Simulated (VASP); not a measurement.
A run of VASP 6.6.1 is set up as follows.

Contents of INCAR:

```
PREC = Accurate
ENCUT = 520
EDIFF = 1E-6
ISMEAR = -1
SIGMA = 0.02
LREAL = F
LASPH = T
NELM = 100
ALGO = Normal
ISIF = 2
LWAVE = F
LCHARG = F
LDIPOL = T
IDIPOL = 3
DIPOL = 0.5 0.5 0.500
GGA = PE
NBANDS = 36
```

File KPOINTS:

```
regular mesh
0
Gamma
  6 4 1
```

File POSCAR:

```
CdTe
1.0
    4.6780529383      0.0000000000      0.0000000000
    0.0000000000      6.6157659109      0.0000000000
    0.0000000000      0.0000000000     20.6781000000
Cd Te
3 3
Direct
    0.2500000000      0.1250000000      0.3868838786
    0.7500000000      0.6250000000      0.5000000000
    0.2500000000      0.1250000000      0.6131161214
    0.7500000000      0.8750000000      0.3868838786
    0.2500000000      0.3750000000      0.5000000000
    0.7500000000      0.8750000000      0.6131161214
```

Potentials or basis: VASP PAW PBE potentials, release 64 (Cd, Te).

The run is started by

```bash
$ cat potpaw_PBE.64/Cd/POTCAR potpaw_PBE.64/Te/POTCAR > POTCAR
$ mpirun -np 1 vasp_std > vasp.out
```

(1) What does it give for the band gap on the k mesh?

(2) Estimate the largest force.

## Answers

(1) 0.77 eV, direct.

(2) 1.031 eV/Å.

Caveat: spin-orbit coupling is left out, which moves the levels of the heavy elements.

Cost: the PBE single point behind this (6 atoms in its input) took 3.6 min of wall time on one MPI rank of AMD EPYC 9R45 (Zen 5). The host was shared, so the time is rough.
